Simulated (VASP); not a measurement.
# Mg31S33 (a cell with a defect) in VASP: single point with PBEsol

Aim: the single point of Mg31S33 (a cell with a defect) with PBEsol.

All numbers are computed with VASP 6.6.1; they aren't measurements. Logs are shortened: lines on timing, memory, paths and dates and some standing lists are left out, and cuts for length are marked.

**1. The cell of the first run**

The cell holds a defect, 64 atoms: a = 10.364 Å, b = 10.364 Å, c = 10.364 Å, α = 90.00°, β = 90.00°, γ = 90.00°.

**2. Single point, PBEsol**

Input file INCAR:

```
PREC = Accurate ; ENCUT = 520
EDIFF = 1E-6 ; ISMEAR = -1
SIGMA = 0.05 ; LREAL = Auto
LASPH = T ; NELM = 100
ALGO = Normal ; ISIF = 2
LWAVE = F ; LCHARG = T
GGA = PS ; LELF = T
LVHAR = T ; NBANDS = 168
ISYM = 0
```

Input file KPOINTS:

```
Automatic mesh
0
Gamma
  1 1 1
  0.25 0.25 0.25
```

Input file POSCAR:

```
Mg31S33
1.0
   10.3639610000      0.0000000000      0.0000000000
    0.0000000000     10.3639610000      0.0000000000
    0.0000000000      0.0000000000     10.3639610000
S Mg
33 31
Direct
    0.2497940000      0.0005230000      0.0011550000
    0.2440870000      0.0005370000      0.5009870000
    0.2510930000      0.5001540000      0.0007560000
    0.2686840000      0.5023780000      0.4947420000
    0.7518040000      0.9999650000      0.0013870000
    0.7598740000      0.9992830000      0.5008890000
    0.7470230000      0.5000140000      0.0024090000
    0.7414580000      0.4989010000      0.4979330000
    0.0010920000      0.2517630000      0.0011310000
    0.0037690000      0.2559160000      0.5005280000
    0.0007030000      0.7485520000      0.0007730000
    0.0028960000      0.7442140000      0.5004790000
    0.5004710000      0.2559560000      0.0037940000
    0.5028690000      0.2241080000      0.5029380000
    0.5004630000      0.7442130000      0.0029240000
    0.5010190000      0.7745250000      0.5011230000
    0.0010960000      0.0005080000      0.2498290000
    0.0013330000      0.9999550000      0.7518580000
    0.0007550000      0.5001440000      0.2510600000
    0.0024010000      0.5000000000      0.7470890000
    0.5009800000      0.0005280000      0.2441450000
    0.5008720000      0.9992700000      0.7599410000
    0.4946630000      0.5023020000      0.2685650000
    0.4979050000      0.4989470000      0.7413790000
    0.4739660000      0.4978100000      0.4739040000
    0.2514830000      0.2519080000      0.2515580000
    0.2504950000      0.2515120000      0.7509610000
    0.2502930000      0.7497030000      0.2503210000
    0.2504460000      0.7489490000      0.7511760000
    0.7509060000      0.2515250000      0.2505250000
    0.7520120000      0.2505120000      0.7520920000
    0.7511080000      0.7489390000      0.2505200000
    0.7513730000      0.7488390000      0.7514000000
    0.0005180000      0.0001160000      0.0005670000
    0.0013880000      0.9998760000      0.5011250000
    0.9985010000      0.5001380000      0.9985250000
    0.9800510000      0.4998660000      0.4992810000
    0.5010740000      0.9998870000      0.0014530000
    0.5038410000      0.9992020000      0.5038870000
    0.4992600000      0.4998820000      0.9800590000
    0.2514130000      0.2490740000      0.0010470000
    0.2561400000      0.2449660000      0.5013870000
    0.2511770000      0.7516310000      0.0007180000
    0.2551300000      0.7565350000      0.5010240000
    0.7502310000      0.2494360000      0.0012160000
    0.7467530000      0.2491330000      0.5014680000
    0.7499740000      0.7505120000      0.0008980000
    0.7456390000      0.7496170000      0.5009730000
    0.2510770000      0.0005200000      0.2511160000
    0.2517370000      0.0001200000      0.7509710000
    0.2429000000      0.5008110000      0.2430780000
    0.2522900000      0.5003490000      0.7526710000
    0.7509230000      0.0001230000      0.2517870000
    0.7505350000      0.9996320000      0.7505750000
    0.7526360000      0.5003560000      0.2523530000
    0.7462070000      0.4996480000      0.7462540000
    0.0009470000      0.2490330000      0.2514730000
    0.0011330000      0.2494180000      0.7502910000
    0.0006490000      0.7516370000      0.2512370000
    0.0008300000      0.7505040000      0.7500280000
    0.5012920000      0.2449850000      0.2562570000
    0.5013910000      0.2490710000      0.7468480000
    0.5009490000      0.7565170000      0.2551770000
    0.5008970000      0.7495680000      0.7456390000
```

Potentials or basis: VASP PAW PBE potentials, release 64 (S, Mg).

The run is started by

```bash
$ cat potpaw_PBE.64/S/POTCAR potpaw_PBE.64/Mg/POTCAR > POTCAR
$ mpirun -np 1 vasp_std > vasp.out
```

OUTCAR:

```text
PREC = Accurate
   ENCUT = 520
   EDIFF = 1E-6
   ISMEAR = -1
   LREAL = Auto
   LASPH = T
   NELM = 100
   ISIF = 2
   GGA = PS
   ISYM = 0

 ion  position               nearest neighbor table
   1  0.250  0.001  0.001-  41 2.58  43 2.58  34 2.58  49 2.59  50 2.59  38 2.60
   2  0.244  0.001  0.501-  35 2.52  44 2.53  42 2.54  49 2.59  50 2.59  39 2.69
   3  0.251  0.500  0.001-  51 2.51  52 2.57  40 2.58  41 2.60  43 2.61  36 2.62
   4  0.269  0.502  0.495-  25 2.14  51 2.62  44 2.64  42 2.67  52 2.68  37 2.99
   5  0.752  1.000  0.001-  34 2.58  47 2.59  45 2.59  53 2.60  38 2.60  54 2.60
   6  0.760  0.999  0.501-  35 2.50  53 2.58  54 2.59  48 2.59  46 2.59  39 2.65
   7  0.747  0.500  0.002-  40 2.58  55 2.59  47 2.60  45 2.60  36 2.61  56 2.65
   8  0.741  0.499  0.498-  37 2.47  55 2.55  56 2.57  46 2.59  48 2.60  25 2.78
   9  0.001  0.252  0.001-  36 2.57  41 2.59  57 2.59  58 2.60  45 2.60  34 2.61
  10  0.004  0.256  0.501-  37 2.54  57 2.58  58 2.59  42 2.62  35 2.65  46 2.66
  11  0.001  0.749  0.001-  36 2.57  59 2.60  43 2.60  47 2.60  60 2.60  34 2.61
  12  0.003  0.744  0.500-  37 2.54  59 2.58  60 2.59  44 2.62  35 2.65  48 2.67
  13  0.500  0.256  0.004-  40 2.54  41 2.58  45 2.59  61 2.62  38 2.65  62 2.66
  14  0.503  0.224  0.503-  39 2.33  46 2.54  62 2.54  61 2.57  42 2.57
  15  0.500  0.744  0.003-  40 2.54  43 2.58  47 2.59  63 2.62  38 2.65  64 2.67
  16  0.501  0.775  0.501-  39 2.33  64 2.55  48 2.55  44 2.56  63 2.56
  17  0.001  0.001  0.250-  57 2.58  59 2.58  34 2.58  49 2.59  53 2.59  35 2.60
  18  0.001  1.000  0.752-  34 2.58  60 2.59  58 2.59  50 2.60  35 2.60  54 2.60
  19  0.001  0.500  0.251-  51 2.51  55 2.57  37 2.58  57 2.60  59 2.61  36 2.62
  20  0.002  0.500  0.747-  37 2.58  52 2.59  60 2.60  58 2.60  36 2.61  56 2.66
  21  0.501  0.001  0.244-  38 2.52  63 2.53  61 2.54  49 2.59  53 2.59  39 2.69
  22  0.501  0.999  0.760-  38 2.50  50 2.58  54 2.59  64 2.59  62 2.59  39 2.65
  23  0.495  0.502  0.269-  25 2.14  51 2.62  63 2.64  61 2.67  55 2.68  40 2.99
  24  0.498  0.499  0.741-  40 2.47  52 2.55  56 2.57  62 2.59  64 2.60  25 2.78
  25  0.474  0.498  0.474-   4 2.14  23 2.14  24 2.78   8 2.78
  26  0.251  0.252  0.252-  51 2.58  61 2.59  42 2.59  41 2.60  57 2.60  49 2.61
  27  0.250  0.252  0.751-  52 2.58  58 2.58  42 2.59  41 2.59  62 2.60  50 2.61
  28  0.250  0.750  0.250-  51 2.58  43 2.59  59 2.59  63 2.60  49 2.60  44 2.60
  29  0.250  0.749  0.751-  52 2.58  43 2.59  60 2.59  44 2.59  64 2.60  50 2.60
  30  0.751  0.252  0.251-  55 2.58  45 2.58  61 2.59  57 2.59  46 2.60  53 2.61
  31  0.752  0.251  0.752-  58 2.58  45 2.58  56 2.58  62 2.60  46 2.60  54 2.60
  32  0.751  0.749  0.251-  55 2.58  59 2.59  47 2.59  63 2.59  48 2.60  53 2.60
  33  0.751  0.749  0.751-  56 2.58  60 2.59  47 2.59  48 2.60  64 2.60  54 2.60
  34  0.001  0.000  0.001-  18 2.58   5 2.58  17 2.58   1 2.58  11 2.61   9 2.61
  35  0.001  1.000  0.501-   6 2.50   2 2.52  18 2.60  17 2.60  12 2.65  10 2.65  44 3.64  59 3.65
                            60 3.65  58 3.65  57 3.66
  36  0.999  0.500  0.999-   9 2.57  11 2.57  20 2.61   7 2.61  19 2.62   3 2.62  51 3.58  60 3.66
                            47 3.66  58 3.66  45 3.66
  37  0.980  0.500  0.499-   8 2.47  10 2.54  12 2.54  20 2.58  19 2.58   4 2.99  55 3.48  56 3.52
                            46 3.55  48 3.55
  38  0.501  1.000  0.001-  22 2.50  21 2.52   5 2.60   1 2.60  15 2.65  13 2.65  63 3.64  43 3.65
                            47 3.65  45 3.65  41 3.66
  39  0.504  0.999  0.504-  16 2.33  14 2.33   6 2.65  22 2.65  21 2.69   2 2.69  44 3.60  63 3.60
                            48 3.60  64 3.60  62 3.61  46 3.61  54 3.62  61 3.62  42 3.62
  40  0.499  0.500  0.980-  24 2.47  13 2.54  15 2.54   7 2.58   3 2.58  23 2.99  52 3.48  56 3.52
                            62 3.55  64 3.55
  41  0.251  0.249  0.001-   1 2.58  13 2.58  27 2.59   9 2.59  26 2.60   3 2.60  51 3.62  49 3.65
                            38 3.66  50 3.66
  42  0.256  0.245  0.501-   2 2.54  14 2.57  27 2.59  26 2.59  10 2.62   4 2.67  61 3.59  62 3.60
                            39 3.62  50 3.62  49 3.63
  43  0.251  0.752  0.001-   1 2.58  15 2.58  29 2.59  28 2.59  11 2.60   3 2.61  51 3.62  38 3.65
                            50 3.65
  44  0.255  0.757  0.501-   2 2.53  16 2.56  29 2.59  28 2.60  12 2.62   4 2.64  64 3.59  39 3.60
                            63 3.60  50 3.62  49 3.62  35 3.64
  45  0.750  0.249  0.001-  31 2.58  30 2.58   5 2.59  13 2.59   7 2.60   9 2.60  38 3.65  36 3.66

  46  0.747  0.249  0.501-  14 2.54   8 2.59   6 2.59  31 2.60  30 2.60  10 2.66  37 3.55  61 3.60
                            62 3.60  39 3.61  56 3.63  54 3.65  53 3.65
  47  0.750  0.751  0.001-   5 2.59  33 2.59  15 2.59  32 2.59   7 2.60  11 2.60  38 3.65  36 3.66

  48  0.746  0.750  0.501-  16 2.55   6 2.59  33 2.60  32 2.60   8 2.60  12 2.67  37 3.55  64 3.59
                            63 3.60  39 3.60  56 3.63  55 3.65
  49  0.251  0.001  0.251-   1 2.59   2 2.59  17 2.59  21 2.59  28 2.60  26 2.61  63 3.62  44 3.62
                            61 3.63  42 3.63  41 3.65  57 3.65
  50  0.252  0.000  0.751-  22 2.58   2 2.59   1 2.59  18 2.60  29 2.60  27 2.61  44 3.62  42 3.62
[... 212 lines left out ...]
   k-points           NKPTS =      4   k-points in BZ     NKDIM =      4   number of bands    NBANDS=    168
   number of dos      NEDOS =    301   number of ions     NIONS =     64
   total plane-waves  NPLWV = 512000
   dimension x,y,z NGX =    80 NGY =   80 NGZ =   80
   dimension x,y,z NGXF=   160 NGYF=  160 NGZF=  160
   ions per type =              33  31
   NGX,Y,Z   is equivalent  to a cutoff of  12.83, 12.83, 12.83 a.u.
   NGXF,Y,Z  is equivalent  to a cutoff of  25.67, 25.67, 25.67 a.u.
 SYSTEM =  unknown system
   PREC   = accura    normal or accurate (medium, high low for compatibility)
   ISTART =      0    job   : 0-new  1-cont  2-samecut
   ICHARG =      2    charge: 1-file 2-atom 10-const
   ISPIN  =      1    spin polarized calculation?
   LNONCOLLINEAR =      F non collinear calculations
   LSORBIT =      F    spin-orbit coupling
   LASPH  =      T    aspherical Exc in radial PAW
   ENCUT  =  520.0 eV  38.22 Ry    6.18 a.u.  19.27 19.27 19.27*2*pi/ulx,y,z
   NELM   =    100;   NELMIN=  2; NELMDL= -5     # of ELM steps
   EDIFF  = 0.1E-05   stopping-criterion for ELM
   LREAL  =      T    real-space projection
   EDIFFG = 0.1E-04   stopping-criterion for IOM
   NSW    =      0    number of steps for IOM
   IBRION =     -1    ionic relax: 0-MD 1-quasi-New 2-CG
   NFREE  =      0    steps in history (QN), initial steepest desc. (CG)
   ISIF   =      2    stress and relaxation
   ISYM   =      0    0-nonsym 1-usesym 2-fastsym
   POTIM  = 0.5000    time-step for ionic-motion
   TEBEG  =    0.0;   TEEND  =   0.0 temperature during run
   PSTRESS=    0.0 pullay stress
   NELECT =     260.0000    total number of electrons
   NUPDOWN=      -1.0000    fix difference up-down
   EMIN   =  10.00;   EMAX   =-10.00  energy-range for DOS
   EFERMI =   0.00;   METHOD = LEGACY
   ISMEAR =    -1;   SIGMA  =   0.05  broadening in eV -4-tet -1-fermi 0-gaus
   EFERMI_NEDOS =   21; number of points for ismear=-14 and -15
   IALGO  =     38    algorithm
   IMIX   =      4    mixing-type and parameters
     AMIX     =   0.40;   BMIX     =  1.00
     AMIX_MAG =   1.60;   BMIX_MAG =  1.00
  volume/ion in A,a.u.               =      17.39       117.38
  Fermi-wavevector in a.u.,A,eV,Ry     =   1.008185  1.905193 13.829461  1.016437
  Thomas-Fermi vector in A             =   2.141036
   LORBIT       =      0    0 simple, 1 ext, 2 COOP (PROOUT), +10 PAW based schemes
   GGA     = PS    functional components
   LHFCALC =     F    Hartree Fock is set to
   AEXX    =    0.0000 exact exchange contribution
   IVDW    =     0    specifies the selected vdW correction
   LEPSILON=     F    determine dielectric tensor
   LRPA    =     F    only Hartree local field effects (RPA)
 non-spin polarized calculation
  energy-cutoff  :      520.00
  volume of cell :     1113.21
 maximum number of plane-waves:     30028
 NGX is ok and might be reduce to    80

 number of electron     260.0000001 magnetization

 Free energy of the ion-electron system (eV)
  ---------------------------------------------------
  ext. energy  EPLUGINS =         0.00000000
  ---------------------------------------------------
  free energy    TOTEN  =      -287.61316972 eV

  energy without entropy =     -287.61316281  energy(sigma->0) =     -287.61316627

 E-fermi :   5.5711     XC(G=0):  -9.9046

 val. band max:        4.9294143678   @ k =  -0.2500   0.2500   0.2500
 cond. band min:       6.1816427626   @ k =   0.2500  -0.2500   0.2500
 fundamental gap:      1.2522283948
 Fermi energy:         5.5710744031

 k-point     1 :       0.2500    0.2500    0.2500
  band No.  band energies     occupation
      1     -11.0729      2.00000
      2      -8.7879      2.00000
      3      -8.7009      2.00000
      4      -8.3783      2.00000
      5      -8.2714      2.00000
      6      -8.2503      2.00000
[... 569 lines left out ...]
    141       8.4337      0.00000
    142       8.4681      0.00000
 [bands above 142 left out]

------------------------ aborting loop because EDIFF is reached ----------------------------------------

  FORCE on cell =-STRESS in cart. coord.  units (eV):
  Direction    XX          YY          ZZ          XY          YZ          ZX
  --------------------------------------------------------------------------------------
  -------------------------------------------------------------------------------------
  Total        0.1568381     11.1474032      0.1397750     -0.1615477     -0.1618815      0.6762421
  in kB        0.2257277     16.0437905      0.2011698     -0.2325059     -0.2329863      0.9732747
  external PRESSURE =       5.4902294 kB  Pullay stress =       0.0000000 kB

 VOLUME and BASIS-vectors are now :
 -----------------------------------------------------------------------------
  energy-cutoff  :      520.00
  volume of cell :     1113.21
      direct lattice vectors                 reciprocal lattice vectors
    10.363961000  0.000000000  0.000000000     0.096488206  0.000000000  0.000000000
     0.000000000 10.363961000  0.000000000     0.000000000  0.096488206  0.000000000
     0.000000000  0.000000000 10.363961000     0.000000000  0.000000000  0.096488206

 POSITION                                       TOTAL-FORCE (eV/Angst)
 -----------------------------------------------------------------------------------
      2.58886      0.00542      0.01197        -0.000726     -0.001695      0.003569
      2.52971      0.00557      5.19221        -0.002074     -0.006182     -0.003470
      2.60232      5.18358      0.00784        -0.000223      0.005745     -0.002090
      2.78463      5.20663      5.12749         0.046992     -0.061724     -0.041298
      7.79167     10.36360      0.01437        -0.000504     -0.001960     -0.003063
      7.87530     10.35653      5.19119         0.006105      0.014614      0.007424
[... 56 lines left out ...]
      5.19182      7.84051      2.64464        -0.001012      0.009983     -0.002790
      5.19128      7.76849      7.72777         0.005080     -0.003596      0.000588
 -----------------------------------------------------------------------------------
    total drift:                               -0.018568     -0.007826     -0.018829

  FREE ENERGIE OF THE ION-ELECTRON SYSTEM (eV)
  ---------------------------------------------------
  free  energy   TOTEN  =      -287.6131697223 eV

  energy  without entropy=     -287.6131628146  energy(sigma->0) =     -287.61316627
```

Wall time 45 min (1 thread of Oxide Virtual Turin-like, shared host); peak memory 1.2 GiB.

Results:

```yaml
Free_energy: -287.6132 eV
Pressure: 0.5 GPa
Largest_force: 0.185 eV/Å
Band_gap_on_the_k_mesh: 1.25 eV
```

Forces on the atoms (eV/Å):
```
S   -0.001 -0.002  0.004
S   -0.002 -0.006 -0.003
S    0.000  0.006 -0.002
S    0.047 -0.062 -0.041
S   -0.001 -0.002 -0.003
S    0.006  0.015  0.007
S    0.003  0.002  0.013
S    0.027  0.037  0.023
S    0.000 -0.005  0.001
S   -0.013 -0.013 -0.002
S   -0.001  0.001 -0.001
S    0.015 -0.012 -0.006
S   -0.002 -0.016 -0.012
S   -0.028 -0.060 -0.027
S   -0.008 -0.011  0.015
S    0.031 -0.051  0.025
S    0.004 -0.001  0.000
S   -0.003 -0.002 -0.002
S   -0.008  0.006  0.004
S    0.011  0.002  0.000
S   -0.006 -0.005 -0.002
S    0.006  0.014  0.005
S   -0.040 -0.058  0.053
S    0.023  0.033  0.031
S   -0.068  0.158 -0.068
S   -0.008  0.013 -0.007
S    0.005 -0.014  0.003
S    0.010 -0.015  0.011
S   -0.003  0.013  0.000
S    0.003 -0.014  0.008
S   -0.001  0.008 -0.001
S    0.000  0.012 -0.003
S    0.003 -0.011  0.003
Mg  -0.002  0.000 -0.002
Mg   0.000  0.008  0.000
Mg   0.004  0.001  0.003
Mg  -0.016 -0.003  0.001
Mg   0.001  0.008 -0.001
Mg  -0.003  0.026 -0.002
Mg   0.000 -0.003 -0.018
Mg   0.002  0.003 -0.005
Mg   0.003 -0.005  0.004
Mg  -0.001 -0.002 -0.004
Mg  -0.003  0.011 -0.002
Mg  -0.002 -0.002 -0.002
Mg   0.003 -0.002 -0.001
Mg   0.003  0.002 -0.004
Mg  -0.003 -0.006  0.004
Mg   0.000  0.002  0.001
Mg  -0.001  0.004 -0.001
Mg   0.009 -0.001  0.001
Mg   0.001 -0.007  0.010
Mg  -0.001  0.005 -0.002
Mg  -0.001  0.004  0.000
Mg   0.009 -0.007 -0.002
Mg  -0.005  0.001 -0.005
Mg  -0.004  0.003  0.001
Mg  -0.001 -0.002 -0.002
Mg  -0.003 -0.002 -0.003
Mg  -0.003  0.002  0.004
Mg   0.005 -0.006  0.000
Mg  -0.001  0.001  0.003
Mg  -0.001  0.010 -0.003
Mg   0.005 -0.004  0.001
```

Levels at points of the mesh, in eV from the valence-band top:
| k point | band 126 | band 127 | band 128 | band 129 | band 130 | band 131 | band 132 | band 133 | band 134 | band 135 |
| --- | --- | --- | --- | --- | --- | --- | --- | --- | --- | --- |
| (0.25, 0.25, 0.25) | -1.43 | -1.42 | -1.22 | -1.20 | -0.01 | 1.26 | 1.72 | 2.19 | 2.24 | 2.62 |

Caveat: the PAW data sets were made with another functional, which shifts forces and pressure a little.
